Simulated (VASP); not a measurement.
Set up this calculation in VASP 6.6.1, as the native input.

```yaml
Task: single point
Functional: PBEsol
Potentials_or_basis: VASP PAW PBE potentials, release 64 (Se, In_d)
Cutoff: 400 eV
k_mesh: 12 × 12 × 1
Occupations: gaussian, width 0.03 eV
Spin: no spin polarisation
Dipole_correction: yes
Further_INCAR_settings: ALGO = Normal; EDIFF = 1e-06; NBANDS = 27; NELMDL = -8
```

The structure of InSe lies in POSCAR:

```
InSe
1.0
    3.9957304940      0.0000000000      0.0000000000
   -1.9978652470      3.4604041145      0.0000000000
    0.0000000000      0.0000000000     34.5200000026
Se In
2 2
Direct
    0.6666666667      0.3333333333      0.2030704922
    0.6666666667      0.3333333333      0.3577638067
    0.3333333333      0.6666666667      0.2402534458
    0.3333333333      0.6666666667      0.3205808531
```

One way to write it, as run:

INCAR

```
SYSTEM = InSe
PREC     = Accurate       ! precision mode
ENCUT    = 400            ! plane-wave cutoff, eV
EDIFF    = 1E-6           ! SCF threshold, eV
ISMEAR   = 0              ! smearing method
SIGMA    = 0.03           ! smearing width, eV
LREAL    = .False.        ! projectors in reciprocal space
LASPH    = .True.         ! aspherical terms in the spheres
NELM     = 120            ! most SCF steps
ALGO     = Normal         ! electronic algorithm
ISIF     = 2              ! what is computed and relaxed
LWAVE    = .False.        ! write WAVECAR
LCHARG   = .False.        ! write CHGCAR
LDIPOL   = .True.       
IDIPOL   = 3            
DIPOL    = 0.5 0.5 0.280
GGA      = PS             ! functional
NBANDS   = 27             ! bands
GGA_COMPAT= .False.      
NELMDL   = -8
```

KPOINTS

```
Automatic mesh
0
Gamma
  12 12 1
  0 0 0
```

Potentials or basis: VASP PAW PBE potentials, release 64 (Se, In_d).

Run with:

```bash
$ cat potpaw_PBE.64/Se/POTCAR potpaw_PBE.64/In_d/POTCAR > POTCAR
$ mpirun -np 1 vasp_std > vasp.out
```

Results of the run:

The largest force is 0.018 eV/Å and the band gap on the k mesh is 1.64 eV (least direct gap 1.72 eV).

Caveat: the PAW data sets were made with another functional, which shifts forces and pressure a little; spin-orbit coupling is left out, which moves the levels of the heavy elements.

Wall time 4.9 min on 1 thread of Intel(R) Xeon(R) Processor (Emerald Rapids) (shared host), peak memory 0.54 GiB.
